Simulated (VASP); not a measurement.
**GaN: vibrations by perturbation theory with RPBE**

The system is GaN.

```
Ga N
1.0
     0.00000    2.29239    2.29239
     2.29239    0.00000    2.29239
     2.29239    2.29239    0.00000
Ga N
1 1
Direct
  0.00000 0.00000 0.00000
  0.25000 0.25000 0.25000
```

| Property | Result |
| --- | --- |
| Program | VASP 6.6.1 |
| Task | vibrations by perturbation theory |
| Functional | RPBE |
| Potentials or basis | VASP PAW PBE potentials, release 64 (Ga_d, N) |
| Cutoff | 600 eV |
| k mesh | 10 × 10 × 10 |
| Occupations | gaussian, width 0.01 eV |
| Spin | no spin polarisation |
| Dipole correction | no |
| Further INCAR settings | ALGO = Normal; EDIFF = 1e-08; NBANDS = 16; IBRION = 8; NSW = 1 |

| Property | Result |
| --- | --- |
| Electronic dielectric tensor (diagonal) | 6.40 |
| Born charges (mean of the diagonal) | Ga +2.70; N -2.70 e |
| Highest phonon frequency at Γ, LO-TO splitting left out | 497 cm⁻¹ |

Phonon frequencies in cm⁻¹ (negative: imaginary):
| q point | frequencies |
| --- | --- |
| (0.000, 0.000, 0.000) | 0 0 0 497 497 497 |

Electronic dielectric tensor:
```
6.40 0.00 0.00
0.00 6.40 0.00
0.00 0.00 6.40
```

Born effective charge tensors (e):
atom 1, Ga
```
2.70 0.00 0.00
0.00 2.70 0.00
0.00 0.00 2.70
```
atom 2, N
```
-2.70  0.00  0.00
 0.00 -2.70  0.00
 0.00  0.00 -2.70
```

Run time: 5.5 min on 1 thread of Intel Xeon 8481C, on a shared host, peak memory 0.34 GiB.
